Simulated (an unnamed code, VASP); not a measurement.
SiO2: VASP beside the unnamed code

```
Si O
1.0
     4.98200    0.00000    0.00000
     0.00000    4.98200    0.00000
     0.00000    0.00000    6.96300
Si O
4 8
Direct
  0.79897 0.20103 0.75000
  0.70103 0.70103 0.50000
  0.20103 0.79897 0.25000
  0.29897 0.29897 0.00000
  0.10347 0.23989 0.82187
  0.26011 0.60347 0.07187
  0.89653 0.76011 0.32187
  0.73989 0.39653 0.57187
  0.60347 0.26011 0.92813
  0.76011 0.89653 0.67813
  0.39653 0.73989 0.42813
  0.23989 0.10347 0.17813
```

Alike in both runs: task relaxation of cell and atoms; functional LDA; k mesh 6 × 6 × 4; occupations fermi-dirac, width 0.05 eV; no spin polarisation.

|  | VASP | unnamed code |
| --- | --- | --- |
| version | VASP 6.6.1 | unnamed code |
| potentials or method | VASP PAW LDA potentials, release 64 (Si, O) | unnamed-code PAW |
| plane-wave cutoff (eV) | 600 | 420 |
| valence electrons in the cell | 64 | 64 |

The unnamed code gave:

```
gap on the k mesh at the Fermi level, each at its own relaxed structure (eV)  : 5.55
relaxed volume (Å³/atom)                                                      : 14.02
relaxed length of the cell vector where the two differ most in proportion (Å) : 6.875
```

Q: Estimate VASP's values.

A: gap on the k mesh at the Fermi level, each at its own relaxed structure (eV): 5.57; relaxed volume (Å³/atom): 13.78; relaxed length of the cell vector where the two differ most in proportion (Å): 6.828.

LDA's correlation is that of Perdew and Zunger in VASP and of Perdew and Wang (1992) in the unnamed code.

Noted on the unnamed code's run: the plane-wave basis is chosen anew once the cell has moved, so the energies of steps on either side of that aren't comparable.

Cost of the runs:

|  | VASP | unnamed code |
| --- | --- | --- |
| wall time | not given | 71 s |
| run on | 1 core | 4 threads |
| processor | Intel Xeon Platinum 8488C (Sapphire Rapids) | Arm Neoverse V1 |
| launch command | `mpirun -np 1 vasp_std > vasp.out` | `dft run input.yaml --threads 4 --pin off --max-ram 11264MiB --backend cpu --events-out ev --progress --plain --runs-dir out` |

Each time is that of a single run on a shared host, so it is rough. The unnamed code's time covers its whole relaxation, of 11 steps. The unnamed code was a development build. These times show the scale of the cost.
